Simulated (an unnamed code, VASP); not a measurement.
# One calculation of HfO2, two programs

The input INCAR:

```
SYSTEM = HfO2
PREC = Accurate
ENCUT = 520
EDIFF = 1E-6
ISMEAR = 0
SIGMA = 0.05
LREAL = .FALSE.
LASPH = .TRUE.
NELM = 60
ALGO = Normal
ISIF = 2
LWAVE = .FALSE.
LCHARG = .FALSE.
GGA = PE
NBANDS = 31
```

The input KPOINTS:

```
regular mesh
0
G
  6 6 8
  0 0 0
```

File POSCAR:

```
HfO2
1.0
    4.8812946518      0.0000000000      0.0000000000
    0.0000000000      4.8812946518      0.0000000000
    0.0000000000      0.0000000000      3.2380276120
Hf O
2 4
Direct
    0.0000000000      0.0000000000     -0.1598195142
    0.5000000000      0.5000000000      0.5000000000
    0.1948368017      0.8051631983      0.5000000000
    0.3051631983      0.3051631983      0.0000000000
    0.6948368017      0.6948368017      0.0000000000
    0.8051631983      0.1948368017      0.5000000000
```

Input for the unnamed code:

```yaml
crystal:
  lattice:
    - [4.8812946518, 0.0, 0.0]
    - [0.0, 4.8812946518, 0.0]
    - [0.0, 0.0, 3.238027612]
  atoms:
    - { symbol: Hf, position: [0.0, 0.0, -0.1598195142] }
    - { symbol: Hf, position: [0.5, 0.5, 0.5] }
    - { symbol: O, position: [0.1948368017, 0.8051631983, 0.5] }
    - { symbol: O, position: [0.3051631983, 0.3051631983, 0.0] }
    - { symbol: O, position: [0.6948368017, 0.6948368017, 0.0] }
    - { symbol: O, position: [0.8051631983, 0.1948368017, 0.5] }
basis:
  ecutwfc: 420
kpoints:
  mp_grid: { grid: [6, 6, 8] }
hamiltonian:
  xc: pbe
  pseudopotentials: { kind: paw, paw: { folder: soft_1 } }
scf:
  occupations: { method: gaussian, width: 0.05 }
output:
  forces: true
  stress: true
  eigenvalues: true
```

Alike in both runs: task single point; functional PBE; k mesh 6 × 6 × 8; occupations gaussian, width 0.05 eV; no spin polarisation.

|  | VASP | unnamed code |
| --- | --- | --- |
| version | VASP 6.6.1 | unnamed code |
| potentials or method | VASP PAW PBE potentials, release 64 (Hf_pv, O) | scalar-relativistic, plane waves, PAW |
| plane-wave cutoff (eV) | 520 | 420 |
| valence electrons in the cell | 44 | 76 |

VASP gave:

* gap on the k mesh at the Fermi level (eV): 4.32
* least direct gap on the mesh (eV): 4.39
* pressure (GPa): 15.7
* traceless stress, the component that is largest in VASP (GPa): -17.97
* rms of the force components (eV/Å): 3.558

Task: Estimate the unnamed code's values.

Result: gap on the k mesh at the Fermi level (eV): 4.36; least direct gap on the mesh (eV): 4.43; pressure (GPa): 18.3; traceless stress, the component that is largest in VASP (GPa): -18.26; rms of the force components (eV/Å): 3.587.

Atom by atom the forces differ by 0.045 eV/Å (rms over components). The functional is the same, so the differences come from potentials, cutoffs and numerics. VASP's potentials hold 44 valence electrons a cell and the unnamed code's 76, so a difference there can come from the potentials and not from the codes.

Spin-orbit coupling is off throughout.

Cost of the runs:

- unnamed code: 30 s of wall time on 2 threads of an Arm Neoverse N1, started by `dft run input.yaml --threads 2 --pin off --max-ram 4096MiB --backend cpu --events-out ev --progress --plain --runs-dir out`.

Each time is that of a single run on a host shared with other jobs, which can slow it. A time includes anything else that the run computed. The unnamed code was a development build.
